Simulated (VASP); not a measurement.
Runs of VASP 6.6.1 on ZrH2. The structure is that of space group Fm-3m (No. 225), or close to it. The cells are those of the table. 

```tsv
task	cell	gap on the mesh (eV)	pressure (GPa)
relaxation of cell and atoms	relaxed to 30 GPa from a = 3.407 Å, angles 60.0°, 3 atoms	none	30.0
single point	a = 3.231 Å, angles 60.0°, 3 atoms	none	(a)
relaxation of cell and atoms	relaxed to 40 GPa from a = 3.407 Å, angles 60.0°, 3 atoms	none	40.0
single point	a = 3.148 Å, angles 60.0°, 3 atoms	none	40.3
single point	a = 3.283 Å, angles 60.0°, 3 atoms	none	10.2
relaxation of cell and atoms	relaxed from a = 3.407 Å, angles 60.0°, 3 atoms	none	0.0
relaxation of cell and atoms	relaxed to 10 GPa from a = 3.407 Å, angles 60.0°, 3 atoms	none	10.0
relaxation of cell and atoms	relaxed to 20 GPa from a = 3.407 Å, angles 60.0°, 3 atoms	none	19.9
```

Alike in all rows: level LDA; potentials or basis VASP PAW LDA potentials, release 64 (Zr_sv, H); no spin polarisation; k mesh 9 × 9 × 9; cutoff (eV) 500; smearing fermi-dirac 0.1 eV.

**Question.** Fill in the values left out.

**Answer.** (a) 20.2.

Caveats: the cell is relaxed towards a set pressure, so the run minimises the enthalpy, not the energy (at least some runs); the cell stands under pressure (at least some runs).

A k mesh can miss the band edges, and the runs leave out spin-orbit coupling on Zr.

A gap of «none» marks levels without a gap at the run's occupations.

Wall times with 3 atoms in the input: LDA single point (3 runs), 5.2 to 5.3 s each; LDA cell relaxation (5 runs), 19 to 48 s each. They ran on one MPI rank of Intel Xeon Platinum 8559C (Emerald Rapids). Launch command: `mpirun -np 1 vasp_std > vasp.out`. The times give a sense of scale, and aren't a controlled comparison. The hosts were shared with other jobs, which can slow a run.
